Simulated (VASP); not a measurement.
Crystal: InAs.

```
In As
1.0
     0.00000    3.05356    3.05356
     3.05356    0.00000    3.05356
     3.05356    3.05356    0.00000
In As
1 1
Direct
  0.75000 0.75000 0.75000
  0.00000 0.00000 0.00000
```

Base run:

```yaml
Program: VASP 6.6.1
Functional: r2SCAN
Potentials_or_basis: VASP PAW PBE potentials, release 64 (In_d, As)
Cutoff: 550 eV
k_mesh: 6 × 6 × 6
Occupations: fermi-dirac, width 0.1 eV
Spin: no spin polarisation
```

Its results: band gap on the k mesh 0.08 eV; pressure 0.1 GPa.

Q: The run is repeated on the same cell with these changes: functional from r2SCAN to LDA; potentials or basis from VASP PAW PBE potentials, release 64 (In_d, As) to VASP PAW LDA potentials, release 64 (In_d, As); cutoff from 550 eV to 500 eV. What comes out?

A: Band gap on the k mesh zero (filled and empty bands touch); pressure -2.0 GPa.

Caveats: semilocal functionals underestimate gaps, and a narrow one can read as zero; spin-orbit coupling is left out, which moves the levels of the heavy elements; the PAW data sets were made with another functional, which shifts forces and pressure a little (at least some runs).

Wall-clock times with 2 atoms in the input: LDA single point, 14 s; r2SCAN single point, 75 s. They ran on one MPI rank of Intel Xeon 8481C. Launch command: `mpirun -np 1 vasp_std > vasp.out`. Each time covers all that its run computed. The hosts were shared with other jobs.
